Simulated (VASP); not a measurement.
Here is a VASP 6.6.1 calculation.

The input INCAR:

```
SYSTEM = Fe
ALGO = Normal ; EDIFF = 1E-6
ENCUT = 520 ; GGA = PE
ISIF = 2 ; ISMEAR = -1
LASPH = .True. ; LCHARG = .True.
LELF = .True. ; LREAL = .False.
LVHAR = .True. ; LWAVE = .False.
NBANDS = 15 ; NELM = 60
PREC = Accurate ; SIGMA = 0.08
```

File KPOINTS:

```
k-points
0
Gamma
  17 17 10
  0 0 0
```

File POSCAR:

```
Fe
1.0
    2.4502783040      0.0000000000      0.0000000000
   -1.2251391520      2.1220032576      0.0000000000
    0.0000000000      0.0000000000      3.8673784861
Fe
2
Direct
    0.3333333333      0.6666666667      0.2500000000
    0.6666666667      0.3333333333      0.7500000000
```

Potentials or basis: VASP PAW PBE potentials, release 64 (Fe).

The run is started by

```bash
$ cat potpaw_PBE.64/Fe/POTCAR > POTCAR
$ mpirun -np 1 vasp_std > vasp.out
```

Problem. Estimate the pressure.

Solution. 3.8 GPa.

Problem. Predict the band gap on the k mesh.

Solution. Zero (band 8 reaches 7.91 eV, above the bottom of band 9 at 6.06 eV).

Stress tensor (GPa, compression positive):
```
3.54 0.00 0.00
0.00 3.54 0.00
0.00 0.00 4.40
```

Caveat: the run has no spin polarisation. Spin polarisation is off, so any magnetic state and its effect on volume and gap are missing.

Time and hardware: the PBE single point behind this (2 atoms in its input) needed 39 s of wall time on one MPI rank of Intel Xeon Platinum 8488C (Sapphire Rapids). The host was shared with other jobs.
